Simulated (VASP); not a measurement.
# AlNi (C2/m) in VASP: notebook

Runs on AlNi. Level: PBE. Tasks: single point.

Everything below comes from runs of VASP 6.6.1. Logs are shortened: lines on timing, memory, paths and dates and some standing lists are left out, and cuts for length are marked.

**1. The cell of the first run**

The structure is monoclinic, space group C2/m (No. 12). Conventional cell: a = 4.601 Å, b = 2.789 Å, c = 4.111 Å, α = 90.00°, β = 109.27°, γ = 90.00°. Within 3.3 Å of Ni (site symmetry 2/m) lie 6 Al at 2.48 to 2.53 Å and 6 Ni at 2.69 to 2.79 Å. Within 3.3 Å of Al (site symmetry 2/m) lie 6 Ni at 2.48 to 2.53 Å and 6 Al at 2.69 to 2.79 Å.

**2. Single point, PBE, collinear spin, ferromagnetic start**

Contents of INCAR:

```
PREC     = Accurate       # precision mode
ENCUT    = 600            # plane-wave cutoff, eV
EDIFF    = 1E-6           # SCF threshold, eV
ISMEAR   = 0              # smearing method
SIGMA    = 0.022          # smearing width, eV
LREAL    = False          # projectors in reciprocal space
LASPH    = True           # aspherical terms in the spheres
NELM     = 200            # most SCF steps
ALGO     = Normal         # electronic algorithm
ISIF     = 2              # what is computed and relaxed
LWAVE    = False          # write WAVECAR
LCHARG   = False          # write CHGCAR
ISPIN    = 2              # spin polarisation
MAGMOM   = 1 0            # initial moments
LORBIT   = 11             # projections on sites
LMAXMIX  = 4              # l up to which the mixer works
GGA      = PE             # functional
NBANDS   = 18             # bands
GGA_COMPAT= False
```

Contents of KPOINTS:

```
Automatic mesh
0
Gamma
  11 11 7
```

Contents of POSCAR:

```
AlNi
1.0
    2.3006810000     -1.3946800000      0.0000000000
    2.3006810000      1.3946800000      0.0000000000
   -1.3564510000      0.0000000000      3.8808380000
Ni Al
1 1
Direct
    0.5000000000      0.5000000000      0.5000000000
    0.0000000000      0.0000000000      0.0000000000
```

Potentials or basis: VASP PAW PBE potentials, release 64 (Ni, Al).

Command:

```console
cat potpaw_PBE.64/Ni/POTCAR potpaw_PBE.64/Al/POTCAR > POTCAR
mpirun -np 1 vasp_std > vasp.out
```

OUTCAR:

```text
PREC = Accurate
   ENCUT = 600
   EDIFF = 1E-6
   ISMEAR = 0
   LREAL = False
   LASPH = True
   NELM = 200
   ISIF = 2
   ISPIN = 2
   LORBIT = 11
   GGA = PE

 ion  position               nearest neighbor table
   1  0.500  0.500  0.500-   2 2.48   2 2.48   2 2.48   2 2.48   2 2.53   2 2.53
   2  0.000  0.000  0.000-   1 2.48   1 2.48   1 2.48   1 2.48   1 2.53   1 2.53

  LATTYP: Found a base centered monoclinic cell.
 ALAT       =     4.6013620000
 B/A-ratio  =     0.6062031199
 C/A-ratio  =     0.8934454424
 COS(beta)  =    -0.3299511685

  Lattice vectors:

 A1 = (   2.3006810000,  -1.3946800000,   0.0000000000)
 A2 = (   2.3006810000,   1.3946800000,   0.0000000000)
 A3 = (  -1.3564510000,   0.0000000000,   3.8808380000)

Analysis of symmetry for initial positions (statically):
=====================================================================
 Subroutine PRICEL returns:
 Original cell was already a primitive cell.

 Routine SETGRP: Setting up the symmetry group for a
 base centered monoclinic supercell.

 Subroutine GETGRP returns: Found  4 space group operations
 (whereof  4 operations were pure point group operations)
 out of a pool of  4 trial point group operations.

The static configuration has the point symmetry C_2h.

Analysis of symmetry for dynamics (positions and initial velocities):
=====================================================================
 Subroutine PRICEL returns:
 Original cell was already a primitive cell.

 Routine SETGRP: Setting up the symmetry group for a
 base centered monoclinic supercell.

 Subroutine GETGRP returns: Found  4 space group operations
 (whereof  4 operations were pure point group operations)
 out of a pool of  4 trial point group operations.

The dynamic configuration has the point symmetry C_2h.

Analysis of structural, dynamic, and magnetic symmetry:
=====================================================================
 Subroutine PRICEL returns:
 Original cell was already a primitive cell.

 Routine SETGRP: Setting up the symmetry group for a
 base centered monoclinic supercell.

 Subroutine GETGRP returns: Found  4 space group operations
 (whereof  4 operations were pure point group operations)
 out of a pool of  4 trial point group operations.

The overall configuration has the point symmetry C_2h.

 Subroutine INISYM returns: Found  4 space group operations
 (whereof  4 operations are pure point group operations),
 and found     1 'primitive' translations

----------------------------------------------------------------------------------------

                                     Primitive cell

  volume of cell :      24.9050
[... 115 lines left out ...]
   LHFCALC =     F    Hartree Fock is set to
   AEXX    =    0.0000 exact exchange contribution
   IVDW    =     0    specifies the selected vdW correction
   LEPSILON=     F    determine dielectric tensor
   LRPA    =     F    only Hartree local field effects (RPA)
 spin polarized calculation
 Gauss-broadening in eV      SIGMA  =   0.02
  energy-cutoff  :      600.00
  volume of cell :       24.90
 maximum number of plane-waves:       848
 NGX is ok and might be reduce to    24

 number of electron      13.0000003 magnetization      -0.0021219

 number of electron      13.0000003 magnetization       0.0001214

 Free energy of the ion-electron system (eV)
  ---------------------------------------------------
  ext. energy  EPLUGINS =         0.00000000
  ---------------------------------------------------
  free energy    TOTEN  =       -10.03812227 eV

  energy without entropy =      -10.03788861  energy(sigma->0) =      -10.03800544

 E-fermi :   9.3436     XC(G=0): -11.8502

 val. band max:        9.3329827039   @ k =   0.4545   0.1818   0.4286
 cond. band min:       9.3486262728   @ k =  -0.4545   0.1818   0.1429
 fundamental gap:      0.0156435689
 Fermi energy:         9.3435569514

 spin component 1

 k-point     1 :       0.0000    0.0000    0.0000
  band No.  band energies     occupation
      1      -1.5191      1.00000
      2       5.7431      1.00000
      3       7.5071      1.00000
      4       7.6472      1.00000
      5       7.8028      1.00000
      6       7.9655      1.00000
[... 493 lines left out ...]
     17      33.3900      0.00000
     18      34.2061      0.00000

 [... further k-points ...]

 spin component 2

 k-point     1 :       0.0000    0.0000    0.0000
  band No.  band energies     occupation
      1      -1.5191      1.00000
      2       5.7433      1.00000
      3       7.5073      1.00000
      4       7.6472      1.00000
      5       7.8031      1.00000
      6       7.9657      1.00000
[... 493 lines left out ...]
     17      33.3900      0.00000
     18      34.2061      0.00000

 [... further k-points ...]

------------------------ aborting loop because EDIFF is reached ----------------------------------------

  FORCE on cell =-STRESS in cart. coord.  units (eV):
  Direction    XX          YY          ZZ          XY          YZ          ZX
  --------------------------------------------------------------------------------------
  -------------------------------------------------------------------------------------
  Total        0.4608822      0.1249851      0.3295140      0.0000000      0.0000000     -0.1088319
  in kB       29.6492743      8.0404844     21.1981471      0.0000000      0.0000000     -7.0013272
  external PRESSURE =      19.6293019 kB  Pullay stress =       0.0000000 kB

 VOLUME and BASIS-vectors are now :
 -----------------------------------------------------------------------------
  energy-cutoff  :      600.00
  volume of cell :       24.90
      direct lattice vectors                 reciprocal lattice vectors
     2.300681000 -1.394680000  0.000000000     0.217326957 -0.358505177  0.075961266
     2.300681000  1.394680000  0.000000000     0.217326957  0.358505177  0.075961266
    -1.356451000  0.000000000  3.880838000     0.000000000  0.000000000  0.257676306

 POSITION                                       TOTAL-FORCE (eV/Angst)
 -----------------------------------------------------------------------------------
      1.62246      0.00000      1.94042         0.000000      0.000000      0.000000
      0.00000      0.00000      0.00000         0.000000     -0.000000      0.000000
 -----------------------------------------------------------------------------------
    total drift:                                0.000000      0.000000     -0.000000

  FREE ENERGIE OF THE ION-ELECTRON SYSTEM (eV)
  ---------------------------------------------------
  free  energy   TOTEN  =       -10.0381222716 eV

  energy  without entropy=      -10.0378886146  energy(sigma->0) =      -10.03800544

 total charge

# of ion       s       p       d       tot
------------------------------------------
    1        0.455   0.480   8.420   9.355
    2        0.414   0.411   0.000   0.825
--------------------------------------------------
tot          0.869   0.891   8.420  10.179

 magnetization (x)

# of ion       s       p       d       tot
------------------------------------------
    1        0.000   0.000   0.000   0.000
    2       -0.000   0.000   0.000  -0.000
--------------------------------------------------
tot         -0.000   0.000   0.000   0.000
```

OSZICAR:

```text
N       E                     dE             d eps       ncg     rms          rms(c)
DAV:   1     0.487334810742E+02    0.48733E+02   -0.57793E+03 17186   0.880E+02
DAV:   2    -0.874189913636E+01   -0.57475E+02   -0.50568E+02 18104   0.173E+02
DAV:   3    -0.116750081177E+02   -0.29331E+01   -0.28687E+01 20180   0.391E+01
DAV:   4    -0.117157706289E+02   -0.40763E-01   -0.40718E-01 20132   0.403E+00
DAV:   5    -0.117167035216E+02   -0.93289E-03   -0.93280E-03 20224   0.677E-01    0.138E+01
DAV:   6    -0.161631017529E+02   -0.44464E+01   -0.75573E+01 20392   0.917E+01    0.223E+01
DAV:   7    -0.102147231289E+02    0.59484E+01   -0.15815E+01 20198   0.507E+01    0.352E+00
DAV:   8    -0.100528807319E+02    0.16184E+00   -0.11026E+00 22498   0.983E+00    0.118E+00
DAV:   9    -0.100376137989E+02    0.15267E-01   -0.72164E-02 21918   0.258E+00    0.645E-01
DAV:  10    -0.100382867801E+02   -0.67298E-03   -0.28194E-03 22430   0.496E-01    0.242E-01
DAV:  11    -0.100381637673E+02    0.12301E-03   -0.12451E-03 22630   0.285E-01    0.109E-01
DAV:  12    -0.100381375692E+02    0.26198E-04   -0.21102E-04 21750   0.138E-01    0.587E-02
DAV:  13    -0.100381238565E+02    0.13713E-04   -0.47807E-05 21554   0.790E-02    0.244E-02
DAV:  14    -0.100381226092E+02    0.12472E-05   -0.60124E-06 18982   0.266E-02    0.107E-02
DAV:  15    -0.100381222716E+02    0.33765E-06   -0.12934E-06 10214   0.812E-03
   1 F= -.10038122E+02 E0= -.10038005E+02  d E =-.233657E-03  mag=     0.0001
```

stdout:

```text
POSCAR found type information on POSCAR NiAl
 POSCAR found :  2 types and       2 ions
 scaLAPACK will be used
 LDA part: xc-table for (Slater+PW92), standard interpolation
 POSCAR, INCAR and KPOINTS ok, starting setup
 FFT: planning ... GRIDC
 FFT: planning ... GRID_SOFT
 FFT: planning ... GRID
 WAVECAR not read
 entering main loop
```

Run time: 3.5 min. Hardware: 1 thread of Oxide Virtual Turin-like, shared host; peak memory 0.28 GiB.

What came out:

```
Free energy                                           : -10.0381 eV
Pressure                                              : 2.0 GPa
Net moment                                            : 0.00 μB per cell
Valence electrons inside the program's atomic spheres : Ni 9.36; Al 0.82
```

Levels at points of the mesh, in eV from the Fermi level:
Spin up:
| k point | band 5 | band 6 | band 7 | band 8 | band 9 | band 10 |
| --- | --- | --- | --- | --- | --- | --- |
| (0.00, 0.00, 0.00) | -1.54 | -1.38 | -1.25 | 2.72 | 13.61 | 13.90 |
Spin down:
| k point | band 4 | band 5 | band 6 | band 7 | band 8 | band 9 | band 10 | band 11 |
| --- | --- | --- | --- | --- | --- | --- | --- | --- |
| (0.00, 0.00, 0.00) | -1.70 | -1.54 | -1.38 | -1.25 | 2.72 | 13.61 | 13.90 | 14.85 |

Caveat: the moments typed at the start vanished in this run.

(Part 1 of 2 ends here.)
